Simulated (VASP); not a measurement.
Write the native input for VASP 6.6.1 that does the following.

- Task: single point
- Functional: r2SCAN
- Potentials or basis: VASP PAW PBE potentials, release 64 (Al, Ga_d)
- Cutoff: 550 eV
- k mesh: 6 × 6 × 6
- Occupations: fermi-dirac, width 0.1 eV
- Spin: collinear spin
- Starting moments: [0.2, 0.2] μB
- Dipole correction: no
- Further INCAR settings: ALGO = Normal; EDIFF = 1e-06; NBANDS = 19

Crystal: AlGa.

```
Al Ga
1.0
     0.00000    2.92937    2.92937
     2.92937    0.00000    2.92937
     2.92937    2.92937    0.00000
Al Ga
1 1
Direct
  0.00000 0.00000 0.00000
  0.25000 0.25000 0.25000
```

The input as run:

POSCAR

```
AlGa
1.0
    0.0000000000      2.9293679494      2.9293679494
    2.9293679494      0.0000000000      2.9293679494
    2.9293679494      2.9293679494      0.0000000000
Al Ga
1 1
Direct
    0.0000000000      0.0000000000      0.0000000000
    0.2500000000      0.2500000000      0.2500000000
```

INCAR.step1

```
  ALGO = Normal
  EDIFF = 1E-5
  ENCUT = 550
  GGA = PE
  GGA_COMPAT = F
  ISMEAR = -1
  ISPIN = 2
  LASPH = T
  LCHARG = F
  LREAL = F
  LWAVE = T
  MAGMOM = 0.2 0.2
  NBANDS = 19
  NELM = 200
  PREC = Accurate
  SIGMA = 0.1
```

INCAR.step2

```
  ALGO = Normal
  EDIFF = 1E-6
  ENCUT = 550
  GGA_COMPAT = F
  ISIF = 2
  ISMEAR = -1
  ISPIN = 2
  ISTART = 1
  LASPH = T
  LCHARG = T
  LELF = T
  LMIXTAU = T
  LORBIT = 11
  LREAL = F
  LVHAR = T
  LWAVE = F
  MAGMOM = 0.2 0.2
  METAGGA = R2SCAN
  NBANDS = 19
  NELM = 200
  PREC = Accurate
  SIGMA = 0.1
```

KPOINTS

```
k-points
0
Gamma
  6 6 6
```

Potentials or basis: VASP PAW PBE potentials, release 64 (Al, Ga_d).

Launch:

```sh
$ cat potpaw_PBE.64/Al/POTCAR potpaw_PBE.64/Ga_d/POTCAR > POTCAR
$ cp INCAR.step1 INCAR
$ mpirun -np 1 vasp_std > vasp.out
$ cp INCAR.step2 INCAR
$ mpirun -np 1 vasp_std > vasp.out
```

Results of the run:

The pressure is -0.1 GPa and the band gap on the k mesh is zero (filled and empty bands overlap). The net moment is 0.00 μB per cell and the valence electrons inside the program's atomic spheres are Al 0.81; Ga 11.65.

Caveat: the PAW data sets were made with another functional, which shifts forces and pressure a little.

It took 2 min on 1 thread of Intel Xeon 8481C (shared host), peak memory 0.22 GiB.
